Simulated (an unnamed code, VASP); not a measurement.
**One calculation of SiO2, two programs**

```xyz
9
Lattice="4.8983 0.0000 0.0000 -2.4492 4.2421 0.0000 0.0000 0.0000 5.3870" Properties=species:S:1:pos:R:3 pbc="T T T"
Si    2.3009    0.0000    3.5913
Si   -1.1505    1.9926    1.7957
Si    1.2987    2.2495    0.0000
O     1.3703    1.1351    4.2319
O     3.2302    0.6192    2.4363
O     2.7470    2.4878    0.6406
O     0.2979    1.7543    1.1551
O    -1.0789    3.1070    2.9508
O     0.7810    3.6229    4.7464
```

Alike in both runs: task relaxation of the atoms; functional LDA; k mesh 5 × 5 × 4; no spin polarisation.

|  | VASP | unnamed code |
| --- | --- | --- |
| version | VASP 6.6.1 | unnamed code |
| potentials or method | VASP PAW LDA potentials, release 64 (Si, O) | scalar-relativistic, plane waves, PAW |
| plane-wave cutoff (eV) | 520 | 420 |
| occupations | gaussian, width 0.01 eV | fixed |
| valence electrons in the cell | 48 | 48 |

|  | VASP | unnamed code | unnamed code less VASP |
| --- | --- | --- | --- |
| gap on the k mesh at the Fermi level, each at its own relaxed structure (eV) | 5.78 | 5.78 | +0.008 |

LDA's correlation is that of Perdew and Zunger in VASP and of Perdew and Wang (1992) in the unnamed code. The unnamed code's warnings: stress scf threshold loose.

Time and hardware:

- unnamed code: 6.2 s of wall time on 4 threads of an Intel Xeon 6975P-C (Granite Rapids), started by `dft run input.yaml --threads 4 --pin off --max-ram 16384MiB --backend cpu --events-out ev --progress --plain --runs-dir out`.

Each time is that of a single run on a host shared with other jobs, which can slow it. The unnamed code's time covers its whole relaxation, of 7 steps. The unnamed code was a development build. These times show the scale of the cost.
